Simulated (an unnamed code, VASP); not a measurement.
# Two plane-wave programs on Ge

Contents of INCAR:

```
SYSTEM = Ge
PREC     = Accurate       ! precision mode
ENCUT    = 520            ! plane-wave cutoff, eV
EDIFF    = 1E-7           ! SCF threshold, eV
ISMEAR   = 0              ! smearing method
SIGMA    = 0.15           ! smearing width, eV
LREAL    = .False.        ! projectors in reciprocal space
LASPH    = .True.         ! aspherical terms in the spheres
NELM     = 80             ! most SCF steps
ALGO     = Normal         ! electronic algorithm
ISIF     = 2              ! what is computed and relaxed
LWAVE    = .False.        ! write WAVECAR
LCHARG   = .False.        ! write CHGCAR
GGA      = PS             ! functional
NBANDS   = 36             ! bands
```

KPOINTS

```
Automatic mesh
0
Gamma
  12 12 8
  0 0 0
```

The input POSCAR:

```
Ge
1.0
    0.0000000000     -2.8378616867     -2.8378616867
    0.0000000000      2.8378616867     -2.8378616867
    5.6757233734      0.0000000000      0.0000000000
Ge
4
Direct
    0.5194151225      0.4980790405      0.0000000000
   -0.0194151225      0.0019209595      0.5000000000
    0.0194151225      0.5019209595      0.2500000000
    0.4805848775     -0.0019209595      0.7500000000
```

Input for the unnamed code:

```yaml
crystal:
  lattice:
    - [0.0, -2.8378616867, -2.8378616867]
    - [0.0, 2.8378616867, -2.8378616867]
    - [5.6757233734, 0.0, 0.0]
  atoms:
    - { symbol: Ge, position: [0.5194151225, 0.4980790405, 0.0] }
    - { symbol: Ge, position: [-0.0194151225, 0.0019209595, 0.5] }
    - { symbol: Ge, position: [0.0194151225, 0.5019209595, 0.25] }
    - { symbol: Ge, position: [0.4805848775, -0.0019209595, 0.75] }
basis:
  ecutwfc: 420
kpoints:
  mp_grid: { grid: [12, 12, 8] }
hamiltonian:
  xc: pbesol
  pseudopotentials: { kind: paw, paw: { folder: soft_1 } }
scf:
  occupations: { method: gaussian, width: 0.15 }
output:
  forces: true
  stress: true
  eigenvalues: true
```

Change from the starting cell: mode 4 frozen in at -0.078 Å and mode 12 at +0.000 Å (largest displacements).

Alike in both runs: task single point; functional PBEsol; k mesh 12 × 12 × 8; occupations gaussian, width 0.15 eV; no spin polarisation.

```csv
,VASP,unnamed code
version,VASP 6.6.1,unnamed code
potentials or method,"VASP PAW PBE potentials, release 64 (Ge_d)","scalar-relativistic, plane waves, PAW"
plane-wave cutoff (eV),520,420
valence electrons in the cell,56,56
```

```tsv
	VASP	unnamed code	unnamed code less VASP
gap on the k mesh at the Fermi level (eV)	0.02	0.02	0.000
least direct gap on the mesh (eV)	0.02	0.02	0.000
pressure (GPa)	-0.2	-0.1	+0.07
traceless stress, the component that is largest in VASP (GPa)	0.09	0.09	+0.001
rms of the force components (eV/Å)	0.068	0.069	+0.0004
```

VASP's potentials were made for PBE, not for PBEsol, and the unnamed code warns of the same on its side. Atom by atom the forces differ by 0.001 eV/Å (rms over components).

Cost of the runs:

- unnamed code: 63 s of wall time on 2 threads of an Arm Neoverse N1, started by `dft run input.yaml --threads 2 --pin off --max-ram 4096MiB --backend cpu --events-out ev --progress --plain --runs-dir out`.

Each run was timed once on a host shared with other jobs, which can slow it. A run may also have computed things that aren't shown. The unnamed code was a development build. These times show the scale of the cost.
